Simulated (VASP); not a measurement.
## Mg11Zn5O16 (an interface model): single point with PBEsol

The system is Mg11Zn5O16 (an interface model).

```
CELL_PARAMETERS angstrom
3.22992 0.00000 0.00000
-1.61496 2.79720 0.00000
0.00000 0.00000 41.51650
ATOMIC_POSITIONS crystal
Zn 0.66667 0.33333 0.05701
Zn 0.66667 0.33333 0.18239
Zn 0.66667 0.33333 0.30789
Zn 0.33333 0.66667 0.11967
Zn 0.33333 0.66667 0.24510
Mg 0.66667 0.33333 0.43187
Mg 0.66667 0.33333 0.55672
Mg 0.66667 0.33333 0.68156
Mg 0.66667 0.33333 0.80641
Mg 0.66667 0.33333 0.93126
Mg 0.33333 0.66667 0.36940
Mg 0.33333 0.66667 0.49429
Mg 0.33333 0.66667 0.61914
Mg 0.33333 0.66667 0.74399
Mg 0.33333 0.66667 0.86883
Mg 0.33333 0.66667 0.99380
O 0.33333 0.66667 0.04164
O 0.33333 0.66667 0.16741
O 0.33333 0.66667 0.29285
O 0.33333 0.66667 0.41713
O 0.33333 0.66667 0.54198
O 0.33333 0.66667 0.66683
O 0.33333 0.66667 0.79168
O 0.33333 0.66667 0.91652
O 0.66667 0.33333 0.10469
O 0.66667 0.33333 0.23014
O 0.66667 0.33333 0.35547
O 0.66667 0.33333 0.47956
O 0.66667 0.33333 0.60441
O 0.66667 0.33333 0.72925
O 0.66667 0.33333 0.85410
O 0.66667 0.33333 0.97895
```

| Property | Result |
| --- | --- |
| Program | VASP 6.6.1 |
| Task | single point |
| Functional | PBEsol |
| Potentials or basis | VASP PAW PBE potentials, release 64 (Zn, Mg, O) |
| Cutoff | 520 eV |
| k mesh | 6 × 6 × 1 |
| Occupations | fermi-dirac, width 0.05 eV |
| Spin | no spin polarisation |

- Pressure: 1.8 GPa
- Largest force: 0.063 eV/Å
- Band gap on the k mesh: 1.13 eV

Forces in eV/Å, atoms in the order of the input:
```
Zn   0.000  0.000 -0.004
Zn   0.000  0.000  0.000
Zn   0.000  0.000  0.003
Zn   0.000  0.000  0.002
Zn   0.000  0.000  0.000
Mg   0.000  0.000 -0.002
Mg   0.000  0.000 -0.002
Mg   0.000  0.000 -0.002
Mg   0.000  0.000 -0.003
Mg   0.000  0.000  0.001
Mg   0.000  0.000  0.000
Mg   0.000  0.000 -0.002
Mg   0.000  0.000  0.000
Mg   0.000  0.000 -0.002
Mg   0.000  0.000 -0.002
Mg   0.000  0.000 -0.001
O    0.000  0.000 -0.062
O    0.000  0.000  0.008
O    0.000  0.000 -0.001
O    0.000  0.000  0.000
O    0.000  0.000 -0.007
O    0.000  0.000  0.000
O    0.000  0.000  0.001
O    0.000  0.000  0.004
O    0.000  0.000  0.001
O    0.000  0.000  0.000
O    0.000  0.000  0.063
O    0.000  0.000 -0.002
O    0.000  0.000 -0.002
O    0.000  0.000  0.002
O    0.000  0.000  0.006
O    0.000  0.000  0.001
```

Stress tensor (GPa, compression positive):
```
2.69 0.00 0.00
0.00 2.69 0.00
0.00 0.00 0.08
```

Levels at points of the mesh, in eV from the valence-band top:
| k point | band 86 | band 87 | band 88 | band 89 | band 90 | band 91 | band 92 | band 93 |
| --- | --- | --- | --- | --- | --- | --- | --- | --- |
| (0.00, 0.00, 0.00) | -0.17 | -0.17 | 0.00 | 0.00 | 1.13 | 1.92 | 2.42 | 2.79 |
| (0.50, 0.00, 0.00) | -1.25 | -1.17 | -1.14 | -0.92 | 5.38 | 5.51 | 5.68 | 5.96 |

Run time: 12 min on 1 thread of Oxide Virtual Turin-like Processor, on a shared host, peak memory 0.51 GiB.

Caveat: the PAW data sets were made with another functional, which shifts forces and pressure a little.
